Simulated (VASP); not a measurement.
Input of a VASP 6.6.1 run:

INCAR

```
ALGO = Normal
EDIFF = 1E-6
ENCUT = 500
GGA = PE
GGA_COMPAT = False
ISIF = 2
ISMEAR = 0
LASPH = True
LCHARG = False
LREAL = False
LWAVE = False
NBANDS = 34
NELM = 120
PREC = Accurate
SIGMA = 0.2
```

The input KPOINTS:

```
k-points
0
Gamma
  3 3 3
```

POSCAR

```
Cs2ScCd2
1.0
    6.3293689423      0.0000000000      0.0000000000
    0.0000000000      6.3293689423      0.0000000000
    0.0000000000      0.0000000000      7.6690836522
Cs Sc Cd
2 1 2
Direct
    0.5000000000      0.5000000000      0.0000000000
    0.5000000000      0.5000000000      0.5000000000
    0.0000000000      0.0000000000      0.0000000000
    0.0000000000      0.5000000000      0.0000000000
    0.5000000000      0.0000000000      0.0000000000
```

Potentials or basis: VASP PAW PBE potentials, release 64 (Cs_sv, Sc_sv, Cd).

Launch:

```console
$ cat potpaw_PBE.64/Cs_sv/POTCAR potpaw_PBE.64/Sc_sv/POTCAR potpaw_PBE.64/Cd/POTCAR > POTCAR
$ mpirun -np 1 vasp_std > vasp.out
```

Q: What does it give for the pressure?

A: 0.4 GPa.

Q: Predict the band gap on the k mesh.

A: Zero (an odd number of electrons rules out a gap without spin polarisation).

Caveat: spin-orbit coupling is left out, which moves the levels of the heavy elements.

Time and hardware: the PBE single point behind this (5 atoms in its input) took 2.9 min of wall time on one MPI rank of Intel Xeon (Emerald Rapids). The host was shared with other jobs.
